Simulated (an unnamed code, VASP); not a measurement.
LiBH3 in VASP and in the unnamed code

File INCAR:

```
SYSTEM = LiBH3
  PREC = Accurate
  ENCUT = 520
  EDIFF = 1E-6
  ISMEAR = 0
  SIGMA = 0.1
  LREAL = .FALSE.
  LASPH = .TRUE.
  NELM = 100
  ALGO = Normal
  ISIF = 2
  LWAVE = .FALSE.
  LCHARG = .FALSE.
  GGA = PE
  NBANDS = 20
```

File KPOINTS:

```
regular mesh
0
G
  6 6 6
  0 0 0
```

The input POSCAR:

```
LiBH3
1.0
   -2.4238784500      3.4278817800      2.4238784500
    2.4238784500     -3.4278817800      2.4238784500
    2.4238784500      3.4278817800     -2.4238784500
Li B H
2 2 6
Direct
    0.2500000000      0.5000000000      0.7500000000
    0.7500000000      0.5000000000      0.2500000000
    0.0000000000      0.0000000000      0.0000000000
    0.5000000000      0.0000000000      0.5000000000
    0.1992022400      0.9492022400      0.2500000000
    0.7246011200      0.5000000000      0.7246011200
    0.2753988800      0.0000000000      0.7753988800
    0.8007977600      0.0507977600      0.7500000000
    0.2753988800      0.5000000000      0.2753988800
    0.7246011200      0.0000000000      0.2246011200
```

Input for the unnamed code:

```yaml
crystal:
  lattice:
    - [-2.42387845, 3.42788178, 2.42387845]
    - [2.42387845, -3.42788178, 2.42387845]
    - [2.42387845, 3.42788178, -2.42387845]
  atoms:
    - { symbol: Li, position: [0.25, 0.5, 0.75] }
    - { symbol: Li, position: [0.75, 0.5, 0.25] }
    - { symbol: B, position: [0.0, 0.0, 0.0] }
    - { symbol: B, position: [0.5, 0.0, 0.5] }
    - { symbol: H, position: [0.19920224, 0.94920224, 0.25] }
    - { symbol: H, position: [0.72460112, 0.5, 0.72460112] }
    - { symbol: H, position: [0.27539888, 0.0, 0.77539888] }
    - { symbol: H, position: [0.80079776, 0.05079776, 0.75] }
    - { symbol: H, position: [0.27539888, 0.5, 0.27539888] }
    - { symbol: H, position: [0.72460112, 0.0, 0.22460112] }
basis:
  ecutwfc: 420
kpoints:
  mp_grid: { grid: [6, 6, 6] }
hamiltonian:
  xc: pbe
scf:
  occupations: { method: gaussian, width: 0.1 }
  lower_state_search: "off"
output:
  forces: true
  stress: true
  eigenvalues: true
```

Alike in both runs: task single point; functional PBE; k mesh 6 × 6 × 6; occupations gaussian, width 0.1 eV; no spin polarisation.

|  | VASP | unnamed code |
| --- | --- | --- |
| version | VASP 6.6.1 | unnamed code |
| potentials or method | VASP PAW PBE potentials, release 64 (Li_sv, B, H) | scalar-relativistic, plane waves, PAW |
| plane-wave cutoff (eV) | 520 | 420 |
| valence electrons in the cell | 18 | 18 |

```csv
,VASP,unnamed code,unnamed code less VASP
gap on the k mesh at the Fermi level (eV),none,none,-
rms of the force components (eV/Å),0.114,0.114,-0.0002
```

Atom by atom the forces differ by 0.000 eV/Å (rms over components). A gap of «none» marks a metal or a gap that the smearing closes.

Noted on VASP's run: the cutoff is under 1.25 times that of the potentials, so the pressure is a little rough.

Cost of the runs:

- unnamed code: 3.8 s of wall time on 1 thread of an Intel Xeon at 2.7 GHz, started by `dft run input.yaml --threads 1 --pin off --max-ram 2560MiB --backend cpu --events-out ev --progress --plain --runs-dir out`.

Each run was timed once on a shared host, so it is rough. A time includes anything else that the run computed. The unnamed code was a development build.
